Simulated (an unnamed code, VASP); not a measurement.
**Two plane-wave programs on AsIr**

```xyz
4
Lattice="2.9162 0.0000 0.0000 0.0000 2.8870 0.0000 0.0000 0.0000 7.7543" Properties=species:S:1:pos:R:3 pbc="T T T"
Ir    0.0000    1.4435    0.0000
Ir    1.4581    0.0000    3.8772
As    0.0000    0.0000    1.9386
As    0.0000    0.0000    5.8157
```

Change from the starting cell: strain e2 = -0.01, atoms carried along.

Alike in both runs: task single point; functional PBEsol; k mesh 8 × 8 × 8; occupations gaussian, width 0.05 eV; no spin polarisation.

```csv
,VASP,unnamed code
version,VASP 6.6.1,unnamed code
potentials or method,"VASP PAW PBE potentials, release 64 (Ir_sv_GW, As_d)","scalar-relativistic, plane waves, PAW"
plane-wave cutoff (eV),560,420
valence electrons in the cell,64,64
```

|  | VASP | unnamed code | unnamed code less VASP |
| --- | --- | --- | --- |
| gap on the k mesh at the Fermi level (eV) | none | none | - |
| pressure (GPa) | 1.0 | 1.7 | +0.68 |
| traceless stress, the component that is largest in VASP (GPa) | 1.45 | 1.43 | -0.018 |
| rms of the force components (eV/Å) | 0.064 | 0.064 | -0.0001 |

VASP's potentials were made for PBE, not for PBEsol. Atom by atom the forces differ by 0.000 eV/Å (rms over components). A gap of «none» marks a metal or a gap that the smearing closes.

Neither program's run includes spin-orbit coupling.

Time and hardware:

|  | VASP | unnamed code |
| --- | --- | --- |
| wall time | not given | 7.1 s |
| run on | 1 core | 4 threads |
| processor | AMD EPYC 9R45 (Zen 5) | Arm Neoverse N1 |
| launch command | `mpirun -np 1 vasp_std > vasp.out` | `dft run input.yaml --threads 4 --pin off --max-ram 4096MiB --backend cpu --events-out ev --progress --plain --runs-dir out` |

Each run was timed once on a host shared with other jobs, which can slow it. A time includes anything else that the run computed. The unnamed code was a development build.
